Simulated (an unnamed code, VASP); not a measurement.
# YB6 in VASP and in the unnamed code

```
CELL_PARAMETERS angstrom
4.09776 0.00000 0.00000
0.00000 4.09776 0.00000
0.00000 0.00000 4.09776
ATOMIC_POSITIONS crystal
Y 0.00000 0.00000 0.00000
B 0.19891 0.50000 0.50000
B 0.50000 0.19891 0.50000
B 0.80109 0.50000 0.50000
B 0.50000 0.80109 0.50000
B 0.50000 0.50000 0.19891
B 0.50000 0.50000 0.80109
```

Alike in both runs: task relaxation of cell and atoms; functional LDA; k mesh 10 × 10 × 10; occupations gaussian, width 0.1 eV; no spin polarisation.

|  | VASP | unnamed code |
| --- | --- | --- |
| version | VASP 6.6.1 | unnamed code |
| potentials or method | VASP PAW LDA potentials, release 64 (Y_sv, B) | scalar-relativistic, plane waves, PAW |
| plane-wave cutoff (eV) | 600 | 420 |
| valence electrons in the cell | 29 | 29 |

The unnamed code gave:

```
gap on the k mesh at the Fermi level, each at its own relaxed structure (eV)  : none
relaxed volume (Å³/atom)                                                      : 9.43
relaxed length of the cell vector where the two differ most in proportion (Å) : 4.041
```

Question: Which values does VASP return?

Answer: gap on the k mesh at the Fermi level, each at its own relaxed structure (eV): none; relaxed volume (Å³/atom): 9.44; relaxed length of the cell vector where the two differ most in proportion (Å): 4.042.

LDA's correlation is that of Perdew and Zunger in VASP and of Perdew and Wang (1992) in the unnamed code. A gap of «none» marks a metal or a gap that the smearing closes.

Time and hardware:

|  | VASP | unnamed code |
| --- | --- | --- |
| wall time | not given | 20 s |
| run on | 1 core | 2 threads |
| processor | AMD EPYC 9R45 (Zen 5) | Arm Neoverse V1 |
| launch command | `mpirun -np 1 vasp_std > vasp.out` | `dft run input.yaml --threads 2 --pin off --max-ram 5120MiB --backend cpu --events-out ev --progress --plain --runs-dir out` |

Each run was timed once on a shared host, so it is rough. The unnamed code's time covers its whole relaxation, of 8 steps. The unnamed code was a development build. These times show the scale of the cost.
